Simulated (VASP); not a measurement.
# Mn3SnAs (Pm-3m) in VASP: single point with r2SCAN

Aim: the single point of Mn3SnAs with r2SCAN.

All numbers are computed with VASP 6.6.1; they aren't measurements. Logs are shortened: lines on timing, memory, paths and dates and some standing lists are left out, and cuts for length are marked.

### Step 1. The cell of the first run

Symmetry: Pm-3m, No. 221, cubic system. Conventional cell: a = 4.260 Å, b = 4.260 Å, c = 4.260 Å, α = 90.00°, β = 90.00°, γ = 90.00°. Sn (site symmetry m-3m) has 12 Mn at 3.01 Å and 8 As at 3.69 Å within 4.0 Å. Within 2.8 Å of Mn (site symmetry 4/mmm) lie 2 As at 2.13 Å. As (site symmetry m-3m) has 6 Mn at 2.13 Å within 2.8 Å.

### Step 2. Single point, r2SCAN

The input, POSCAR:

```
Mn3SnAs
1.0
    4.2598730000      0.0000000000      0.0000000000
    0.0000000000      4.2598730000      0.0000000000
    0.0000000000      0.0000000000      4.2598730000
Sn Mn As
1 3 1
Direct
    0.0000000000      0.0000000000      0.0000000000
    0.0000000000      0.5000000000      0.5000000000
    0.5000000000      0.0000000000      0.5000000000
    0.5000000000      0.5000000000      0.0000000000
    0.5000000000      0.5000000000      0.5000000000
```

The input, INCAR.step1:

```
PREC = Accurate ; ENCUT = 550
ISMEAR = -1 ; SIGMA = 0.0579
LREAL = False ; LASPH = True
NELM = 120 ; NBANDS = 37
GGA = PE ; ALGO = Normal
EDIFF = 1E-5 ; LWAVE = True
LCHARG = False ; GGA_COMPAT = False
```

The input, INCAR.step2:

```
PREC = Accurate ; ENCUT = 550
EDIFF = 1E-6 ; ISMEAR = -1
SIGMA = 0.0579 ; LREAL = False
LASPH = True ; NELM = 120
ALGO = Normal ; ISIF = 2
LWAVE = False ; LCHARG = True
METAGGA = R2SCAN ; LMIXTAU = True
LELF = True ; LVHAR = True
NBANDS = 37 ; ISTART = 1
GGA_COMPAT = False
```

The input, KPOINTS:

```
regular mesh
0
Gamma
  8 8 8
```

Potentials or basis: VASP PAW PBE potentials, release 64 (Sn_d, Mn_pv, As).

On the command line:

```bash
$ cat potpaw_PBE.64/Sn_d/POTCAR potpaw_PBE.64/Mn_pv/POTCAR potpaw_PBE.64/As/POTCAR > POTCAR
$ cp INCAR.step1 INCAR
$ mpirun -np 1 vasp_std > vasp.out
$ cp INCAR.step2 INCAR
$ mpirun -np 1 vasp_std > vasp.out
```

OUTCAR:

```text
PREC = Accurate
   ENCUT = 550
   EDIFF = 1E-6
   ISMEAR = -1
   LREAL = False
   LASPH = True
   NELM = 120
   ISIF = 2
   METAGGA = R2SCAN
   ISTART = 1

 ion  position               nearest neighbor table
   1  0.000  0.000  0.000-   2 3.01   3 3.01   4 3.01   2 3.01   3 3.01   2 3.01   4 3.01   2 3.01
                             3 3.01   4 3.01   3 3.01   4 3.01
   2  0.000  0.500  0.500-   5 2.13   5 2.13   4 3.01   1 3.01   1 3.01   4 3.01   1 3.01   3 3.01
                             1 3.01   3 3.01   4 3.01   3 3.01   4 3.01   3 3.01
   3  0.500  0.000  0.500-   5 2.13   5 2.13   4 3.01   1 3.01   1 3.01   4 3.01   2 3.01   4 3.01
                             2 3.01   4 3.01   1 3.01   2 3.01   1 3.01   2 3.01
   4  0.500  0.500  0.000-   5 2.13   5 2.13   3 3.01   1 3.01   2 3.01   3 3.01   2 3.01   1 3.01
                             3 3.01   3 3.01   1 3.01   2 3.01   2 3.01   1 3.01
   5  0.500  0.500  0.500-   2 2.13   3 2.13   4 2.13   4 2.13   3 2.13   2 2.13

  LATTYP: Found a simple cubic cell.
 ALAT       =     4.2598730000

  Lattice vectors:

 A1 = (   4.2598730000,   0.0000000000,   0.0000000000)
 A2 = (   0.0000000000,   4.2598730000,   0.0000000000)
 A3 = (   0.0000000000,   0.0000000000,   4.2598730000)

Analysis of symmetry for initial positions (statically):
=====================================================================
 Subroutine PRICEL returns:
 Original cell was already a primitive cell.

 Routine SETGRP: Setting up the symmetry group for a
 simple cubic supercell.

 Subroutine GETGRP returns: Found 48 space group operations
 (whereof 48 operations were pure point group operations)
 out of a pool of 48 trial point group operations.

The static configuration has the point symmetry O_h .

Analysis of symmetry for dynamics (positions and initial velocities):
=====================================================================
 Subroutine PRICEL returns:
 Original cell was already a primitive cell.

 Routine SETGRP: Setting up the symmetry group for a
 simple cubic supercell.

 Subroutine GETGRP returns: Found 48 space group operations
 (whereof 48 operations were pure point group operations)
 out of a pool of 48 trial point group operations.

The dynamic configuration has the point symmetry O_h .

 Subroutine INISYM returns: Found 48 space group operations
 (whereof 48 operations are pure point group operations),
 and found     1 'primitive' translations

----------------------------------------------------------------------------------------

                                     Primitive cell

  volume of cell :      77.3019

[... 93 lines left out ...]
   NELM   =    120;   NELMIN=  2; NELMDL=  0     # of ELM steps
   EDIFF  = 0.1E-05   stopping-criterion for ELM
   LREAL  =      F    real-space projection
   EDIFFG = 0.1E-04   stopping-criterion for IOM
   NSW    =      0    number of steps for IOM
   IBRION =     -1    ionic relax: 0-MD 1-quasi-New 2-CG
   NFREE  =      0    steps in history (QN), initial steepest desc. (CG)
   ISIF   =      2    stress and relaxation
   ISYM   =      2    0-nonsym 1-usesym 2-fastsym
   POTIM  = 0.5000    time-step for ionic-motion
   TEBEG  =    0.0;   TEEND  =   0.0 temperature during run
   PSTRESS=    0.0 pullay stress
   NELECT =      58.0000    total number of electrons
   NUPDOWN=      -1.0000    fix difference up-down
   EMIN   =  10.00;   EMAX   =-10.00  energy-range for DOS
   EFERMI =   0.00;   METHOD = LEGACY
   ISMEAR =    -1;   SIGMA  =   0.06  broadening in eV -4-tet -1-fermi 0-gaus
   EFERMI_NEDOS =   21; number of points for ismear=-14 and -15
   IALGO  =     38    algorithm
   IMIX   =      4    mixing-type and parameters
     AMIX     =   0.40;   BMIX     =  1.00
     AMIX_MAG =   1.60;   BMIX_MAG =  1.00
  volume/ion in A,a.u.               =      15.46       104.33
  Fermi-wavevector in a.u.,A,eV,Ry     =   1.487605  2.811165 30.109250  2.212967
  Thomas-Fermi vector in A             =   2.600744
   LORBIT       =      0    0 simple, 1 ext, 2 COOP (PROOUT), +10 PAW based schemes
   METAGGA = R2SCAN    functional components
   LHFCALC =     F    Hartree Fock is set to
   AEXX    =    0.0000 exact exchange contribution
   IVDW    =     0    specifies the selected vdW correction
   LEPSILON=     F    determine dielectric tensor
   LRPA    =     F    only Hartree local field effects (RPA)
 non-spin polarized calculation
  energy-cutoff  :      550.00
  volume of cell :       77.30
 maximum number of plane-waves:      2301
 NGX is ok and might be reduce to    36

 number of electron      58.0000048 magnetization

 Free energy of the ion-electron system (eV)
  ---------------------------------------------------
  ext. energy  EPLUGINS =         0.00000000
  ---------------------------------------------------
  free energy    TOTEN  =       -78.10273356 eV

  energy without entropy =      -77.98224404  energy(sigma->0) =      -78.04248880

 E-fermi :   8.7621     XC(G=0): -13.0209

 val. band max:        8.7583335400   @ k =   0.5000   0.1250   0.1250
 cond. band min:       8.7654160236   @ k =   0.2500   0.2500   0.1250
 fundamental gap:      0.0070824836
 Fermi energy:         8.7620843901

 k-point     1 :       0.0000    0.0000    0.0000
  band No.  band energies     occupation
      1     -40.9600      2.00000
      2     -40.9600      2.00000
      3     -40.9600      2.00000
      4     -40.6600      2.00000
      5     -40.6600      2.00000
      6     -40.6600      2.00000
[... 949 lines left out ...]
     36      12.9205      0.00000
     37      13.3136      0.00000

 [... further k-points ...]
[... 5 lines left out ...]
  --------------------------------------------------------------------------------------
  -------------------------------------------------------------------------------------
  Total        1.5743956      1.5743956      1.5743956      0.0000000      0.0000000     -0.0000000
  in kB       32.6313083     32.6313083     32.6313083      0.0000000      0.0000000     -0.0000000
  external PRESSURE =      32.6313083 kB  Pullay stress =       0.0000000 kB

 VOLUME and BASIS-vectors are now :
 -----------------------------------------------------------------------------
  energy-cutoff  :      550.00
  volume of cell :       77.30
      direct lattice vectors                 reciprocal lattice vectors
     4.259873000  0.000000000  0.000000000     0.234748782  0.000000000  0.000000000
     0.000000000  4.259873000  0.000000000     0.000000000  0.234748782  0.000000000
     0.000000000  0.000000000  4.259873000     0.000000000  0.000000000  0.234748782

 POSITION                                       TOTAL-FORCE (eV/Angst)
 -----------------------------------------------------------------------------------
      0.00000      0.00000      0.00000         0.000000      0.000000      0.000000
      0.00000      2.12994      2.12994         0.000000      0.000000      0.000000
      2.12994      0.00000      2.12994         0.000000      0.000000      0.000000
      2.12994      2.12994      0.00000         0.000000      0.000000      0.000000
      2.12994      2.12994      2.12994         0.000000      0.000000      0.000000
 -----------------------------------------------------------------------------------
    total drift:                                0.000000      0.000000      0.000000

  FREE ENERGIE OF THE ION-ELECTRON SYSTEM (eV)
  ---------------------------------------------------
  free  energy   TOTEN  =       -78.1027335576 eV

  energy  without entropy=      -77.9822440417  energy(sigma->0) =      -78.04248880
```

OUTCAR.step1:

```text
PREC = Accurate
   ENCUT = 550
   ISMEAR = -1
   LREAL = False
   LASPH = True
   NELM = 120
[... 1195 lines left out ...]
      2.12994      0.00000      2.12994         0.000000      0.000000      0.000000
      2.12994      2.12994      0.00000         0.000000      0.000000      0.000000
      2.12994      2.12994      2.12994         0.000000      0.000000      0.000000
 -----------------------------------------------------------------------------------
    total drift:                                0.000000      0.000000      0.000000

  FREE ENERGIE OF THE ION-ELECTRON SYSTEM (eV)
  ---------------------------------------------------
  free  energy   TOTEN  =       -31.3420796144 eV

  energy  without entropy=      -31.2181891397  energy(sigma->0) =      -31.28013438
```

OSZICAR.step1:

```text
N       E                     dE             d eps       ncg     rms          rms(c)
DAV:   1     0.703125792076E+03    0.70313E+03   -0.32870E+04  2611   0.229E+03
DAV:   2     0.340734496249E+02   -0.66905E+03   -0.65367E+03  2590   0.625E+02
DAV:   3    -0.323442680081E+02   -0.66418E+02   -0.63604E+02  2723   0.191E+02
DAV:   4    -0.354345543372E+02   -0.30903E+01   -0.30030E+01  2997   0.407E+01
DAV:   5    -0.355304061369E+02   -0.95852E-01   -0.95780E-01  3340   0.766E+00    0.217E+01
DAV:   6    -0.342308946508E+02    0.12995E+01   -0.59994E+01  2783   0.556E+01    0.146E+01
DAV:   7    -0.313851593590E+02    0.28457E+01   -0.15694E+01  2773   0.333E+01    0.481E+00
DAV:   8    -0.313499384236E+02    0.35221E-01   -0.68210E-01  2746   0.462E+00    0.151E+00
DAV:   9    -0.313427775581E+02    0.71609E-02   -0.40915E-02  3023   0.136E+00    0.497E-01
DAV:  10    -0.313420830363E+02    0.69452E-03   -0.42245E-03  2701   0.618E-01    0.131E-01
DAV:  11    -0.313420840254E+02   -0.98917E-06   -0.27101E-04  2985   0.137E-01    0.638E-02
DAV:  12    -0.313420796144E+02    0.44111E-05   -0.12943E-05  1768   0.304E-02
   1 F= -.31342080E+02 E0= -.31280134E+02  d E =-.123890E+00
```

Wall time 4.9 min (1 thread of Intel Xeon (Emerald Rapids), shared host); peak memory 0.28 GiB.

What came out:

| Property | Result |
| --- | --- |
| Free energy | -78.1027 eV |
| Pressure | 3.3 GPa |
| Band gap on the k mesh | zero (bands 29 and 30 overlap by 0.21 eV) |

Caveat: the cell stands under pressure; the PAW data sets were made with another functional, which shifts forces and pressure a little; spin-orbit coupling is left out, which moves the levels of the heavy elements; the run has no spin polarisation.
